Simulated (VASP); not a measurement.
# SrAlO (C2/m) in VASP: single point with PBE

Aim: the single point of SrAlO with PBE.

Everything below comes from runs of VASP 6.6.1. Logs are shortened: lines on timing, memory, paths and dates and some standing lists are left out, and cuts for length are marked.

## 1. The cell of the first run

Symmetry: C2/m, No. 12, monoclinic system. The conventional cell has a = 3.801 Å, b = 6.998 Å, c = 5.285 Å, α = 90.00°, β = 90.10°, γ = 90.00°. Sr (site symmetry 2/m) has 2 O at 2.64 Å and 4 Al at 3.25 to 3.26 Å within 3.5 Å. Within 2.5 Å of Al (site symmetry 2/m) lie 2 O at 1.90 Å. O (site symmetry 2/m) has 2 Al at 1.90 Å within 2.5 Å.

The cell was generated, and may not be a known phase.

## 2. Single point, PBE

Input file INCAR:

```
PREC = Accurate
ENCUT = 600
EDIFF = 1E-6
ISMEAR = 0
SIGMA = 0.2
LREAL = False
LASPH = True
NELM = 120
ALGO = Normal
ISIF = 2
LWAVE = False
LCHARG = True
GGA = PE
LELF = True
LVHAR = True
NBANDS = 16
GGA_COMPAT = False
```

Input file KPOINTS:

```
Automatic mesh
0
Gamma
  6 6 4
```

Input file POSCAR:

```
SrAlO
1.0
    1.8712970056     -3.4989078776      0.3331930806
    1.8712970056      3.4989078776      0.3331930806
   -0.9177389841      0.0000000000      5.2046127298
Sr Al O
1 1 1
Direct
    0.5000000000      0.5000000000      0.0000000000
    0.0000000000      0.0000000000      0.5000000000
    0.5000000000      0.5000000000      0.5000000000
```

Potentials or basis: VASP PAW PBE potentials, release 64 (Sr_sv, Al, O).

Command:

```
cat potpaw_PBE.64/Sr_sv/POTCAR potpaw_PBE.64/Al/POTCAR potpaw_PBE.64/O/POTCAR > POTCAR
mpirun -np 1 vasp_std > vasp.out
```

OUTCAR:

```text
PREC = Accurate
   ENCUT = 600
   EDIFF = 1E-6
   ISMEAR = 0
   LREAL = False
   LASPH = True
   NELM = 120
   ISIF = 2
   GGA = PE

 ion  position               nearest neighbor table
   1  0.500  0.500  0.000-   3 2.64   3 2.64   2 3.25   2 3.25   2 3.26   2 3.26
   2  0.000  0.000  0.500-   3 1.90   3 1.90   1 3.25   1 3.25   1 3.26   1 3.26
   3  0.500  0.500  0.500-   2 1.90   2 1.90   1 2.64   1 2.64

  LATTYP: Found a base centered monoclinic cell.
 ALAT       =     3.8014576742
 B/A-ratio  =     1.8408243245
 C/A-ratio  =     1.3902316224
 COS(beta)  =    -0.0016703280

  Lattice vectors:

 A1 = (  -1.8712970056,   3.4989078776,  -0.3331930806)
 A2 = (  -1.8712970056,  -3.4989078776,  -0.3331930806)
 A3 = (  -0.9177389841,   0.0000000000,   5.2046127298)

Analysis of symmetry for initial positions (statically):
=====================================================================
 Subroutine PRICEL returns:
 Original cell was already a primitive cell.

 Routine SETGRP: Setting up the symmetry group for a
 base centered monoclinic supercell.

 Subroutine GETGRP returns: Found  4 space group operations
 (whereof  4 operations were pure point group operations)
 out of a pool of  4 trial point group operations.

The static configuration has the point symmetry C_2h.

Analysis of symmetry for dynamics (positions and initial velocities):
=====================================================================
 Subroutine PRICEL returns:
 Original cell was already a primitive cell.

 Routine SETGRP: Setting up the symmetry group for a
 base centered monoclinic supercell.

 Subroutine GETGRP returns: Found  4 space group operations
 (whereof  4 operations were pure point group operations)
 out of a pool of  4 trial point group operations.

The dynamic configuration has the point symmetry C_2h.

 Subroutine INISYM returns: Found  4 space group operations
 (whereof  4 operations are pure point group operations),
 and found     1 'primitive' translations

----------------------------------------------------------------------------------------

                                     Primitive cell

  volume of cell :      70.2942

  direct lattice vectors                    reciprocal lattice vectors
     1.871297006 -3.498907878  0.333193081     0.259060705 -0.142901733  0.045680653
     1.871297006  3.498907878  0.333193081     0.259060705  0.142901733  0.045680653
    -0.917738984  0.000000000  5.204612730    -0.033169513  0.000000000  0.186288413
[... 87 lines left out ...]
   LREAL  =      F    real-space projection
   EDIFFG = 0.1E-04   stopping-criterion for IOM
   NSW    =      0    number of steps for IOM
   IBRION =     -1    ionic relax: 0-MD 1-quasi-New 2-CG
   NFREE  =      0    steps in history (QN), initial steepest desc. (CG)
   ISIF   =      2    stress and relaxation
   ISYM   =      2    0-nonsym 1-usesym 2-fastsym
   POTIM  = 0.5000    time-step for ionic-motion
   TEBEG  =    0.0;   TEEND  =   0.0 temperature during run
   PSTRESS=    0.0 pullay stress
   NELECT =      19.0000    total number of electrons
   NUPDOWN=      -1.0000    fix difference up-down
   EMIN   =  10.00;   EMAX   =-10.00  energy-range for DOS
   EFERMI =   0.00;   METHOD = LEGACY
   ISMEAR =     0;   SIGMA  =   0.20  broadening in eV -4-tet -1-fermi 0-gaus
   EFERMI_NEDOS =   21; number of points for ismear=-14 and -15
   IALGO  =     38    algorithm
   IMIX   =      4    mixing-type and parameters
     AMIX     =   0.40;   BMIX     =  1.00
     AMIX_MAG =   1.60;   BMIX_MAG =  1.00
  volume/ion in A,a.u.               =      23.43       158.12
  Fermi-wavevector in a.u.,A,eV,Ry     =   1.058489  2.000254 15.243945  1.120398
  Thomas-Fermi vector in A             =   2.193800
   LORBIT       =      0    0 simple, 1 ext, 2 COOP (PROOUT), +10 PAW based schemes
   GGA     = PE    functional components
   LHFCALC =     F    Hartree Fock is set to
   AEXX    =    0.0000 exact exchange contribution
   IVDW    =     0    specifies the selected vdW correction
   LEPSILON=     F    determine dielectric tensor
   LRPA    =     F    only Hartree local field effects (RPA)
 non-spin polarized calculation
 Gauss-broadening in eV      SIGMA  =   0.20
  energy-cutoff  :      600.00
  volume of cell :       70.29
 maximum number of plane-waves:      2362
   NGX = 15   NGY = 15   NGZ = 21

 number of electron      18.9999999 magnetization

 Free energy of the ion-electron system (eV)
  ---------------------------------------------------
  ext. energy  EPLUGINS =         0.00000000
  ---------------------------------------------------
  free energy    TOTEN  =       -13.42841360 eV

  energy without entropy =      -13.37577370  energy(sigma->0) =      -13.40209365

 E-fermi :   3.3309     XC(G=0):  -8.7371

 val. band max:        3.3023690111   @ k =   0.3333   0.3333   0.2500
 cond. band min:       3.3499898297   @ k =   0.5000   0.1667   0.5000
 fundamental gap:      0.0476208186
 Fermi energy:         3.3309275623

 k-point     1 :       0.0000    0.0000    0.0000
  band No.  band energies     occupation
      1     -32.0841      2.00000
      2     -15.7300      2.00000
      3     -14.1281      2.00000
      4     -14.1122      2.00000
      5     -13.9293      2.00000
      6      -2.4905      2.00000
[... 433 lines left out ...]
      3     -14.1953      2.00000
      4     -13.9442      2.00000
      5     -13.8138      2.00000
      6      -2.5637      2.00000
[... 8 lines left out ...]
     15       8.1369      0.00000
     16       9.0140      0.00000

 [... further k-points ...]

------------------------ aborting loop because EDIFF is reached ----------------------------------------

  FORCE on cell =-STRESS in cart. coord.  units (eV):
  Direction    XX          YY          ZZ          XY          YZ          ZX
  --------------------------------------------------------------------------------------
  -------------------------------------------------------------------------------------
  Total        0.2491337      0.1455957      0.1801489      0.0000000      0.0000000     -0.0268228
  in kB        5.6783700      3.3184841      4.1060375      0.0000000      0.0000000     -0.6113569
  external PRESSURE =       4.3676305 kB  Pullay stress =       0.0000000 kB

 VOLUME and BASIS-vectors are now :
 -----------------------------------------------------------------------------
  energy-cutoff  :      600.00
  volume of cell :       70.29
      direct lattice vectors                 reciprocal lattice vectors
     1.871297006 -3.498907878  0.333193081     0.259060705 -0.142901733  0.045680653
     1.871297006  3.498907878  0.333193081     0.259060705  0.142901733  0.045680653
    -0.917738984  0.000000000  5.204612730    -0.033169513  0.000000000  0.186288413

 POSITION                                       TOTAL-FORCE (eV/Angst)
 -----------------------------------------------------------------------------------
      1.87130      0.00000      0.33319        -0.000000      0.000000     -0.000000
     -0.45887      0.00000      2.60231         0.000000      0.000000      0.000000
      1.41243      0.00000      2.93550         0.000000      0.000000      0.000000
 -----------------------------------------------------------------------------------
    total drift:                               -0.000000     -0.000000     -0.000000

  FREE ENERGIE OF THE ION-ELECTRON SYSTEM (eV)
  ---------------------------------------------------
  free  energy   TOTEN  =       -13.4284136016 eV

  energy  without entropy=      -13.3757737008  energy(sigma->0) =      -13.40209365
```

OSZICAR:

```text
N       E                     dE             d eps       ncg     rms          rms(c)
DAV:   1     0.977863606830E+02    0.97786E+02   -0.93862E+03  1504   0.112E+03
DAV:   2    -0.771246731005E+01   -0.10550E+03   -0.10134E+03  2008   0.232E+02
DAV:   3    -0.157819129264E+02   -0.80694E+01   -0.80362E+01  2536   0.599E+01
DAV:   4    -0.159490035086E+02   -0.16709E+00   -0.16699E+00  1936   0.675E+00
DAV:   5    -0.159526554585E+02   -0.36519E-02   -0.36519E-02  2264   0.807E-01    0.164E+01
DAV:   6    -0.137250941824E+02    0.22276E+01   -0.13169E+01  1848   0.207E+01    0.150E+01
DAV:   7    -0.134760395886E+02    0.24905E+00   -0.13895E+00  1752   0.709E+00    0.799E+00
DAV:   8    -0.134277012015E+02    0.48338E-01   -0.21529E-01  2112   0.345E+00    0.854E-01
DAV:   9    -0.134283193147E+02   -0.61811E-03   -0.49063E-03  2016   0.454E-01    0.289E-01
DAV:  10    -0.134284294250E+02   -0.11011E-03   -0.96538E-04  2032   0.185E-01    0.453E-02
DAV:  11    -0.134284066578E+02    0.22767E-04   -0.18601E-04  2096   0.814E-02    0.210E-02
DAV:  12    -0.134284113626E+02   -0.47048E-05   -0.12250E-05  1936   0.247E-02    0.112E-02
DAV:  13    -0.134284134006E+02   -0.20381E-05   -0.36283E-06  1904   0.135E-02    0.356E-03
DAV:  14    -0.134284136016E+02   -0.20101E-06   -0.39729E-07  1104   0.436E-03
   1 F= -.13428414E+02 E0= -.13402094E+02  d E =-.526399E-01
```

stdout:

```text
POSCAR found type information on POSCAR SrAlO
 POSCAR found :  3 types and       3 ions
 scaLAPACK will be used
 LDA part: xc-table for (Slater+PW92), standard interpolation
 POSCAR, INCAR and KPOINTS ok, starting setup
 FFT: planning ... GRIDC
 FFT: planning ... GRID_SOFT
 FFT: planning ... GRID
 WAVECAR not read
 entering main loop
```

Run time: 43 s. Hardware: 1 thread of Intel Xeon 8481C, shared host; peak memory 0.24 GiB.

What came out:

| Property | Result |
| --- | --- |
| Free energy | -13.4284 eV |
| Pressure | 0.4 GPa |
| Band gap on the k mesh | zero (an odd number of electrons rules out a gap without spin polarisation) |

Stress tensor (GPa, compression positive):
```
 0.57  0.00 -0.06
 0.00  0.33  0.00
-0.06  0.00  0.41
```

Levels at points of the mesh, in eV from the Fermi level:
| k point | band 8 | band 9 | band 10 | band 11 | band 12 | band 13 |
| --- | --- | --- | --- | --- | --- | --- |
| (0.00, 0.00, 0.00) | -3.97 | -3.54 | 0.85 | 1.87 | 2.61 | 3.58 |
| (0.50, 0.00, 0.00) | -3.79 | -0.57 | -0.55 | 0.34 | 3.28 | 4.17 |
| (0.50, 0.50, 0.00) | -3.96 | -2.22 | 1.18 | 1.21 | 2.57 | 3.14 |
| (0.00, 0.00, 0.50) | -3.61 | -2.73 | -1.80 | 2.63 | 3.76 | 5.06 |
| (0.50, 0.00, 0.50) | -3.98 | 0.17 | 0.22 | 0.31 | 1.24 | 4.68 |
| (0.50, 0.50, 0.50) | -4.88 | -1.00 | -0.42 | 1.34 | 1.47 | 4.85 |

The gap in the log of VASP goes by the Fermi energy; the results here count the filled bands.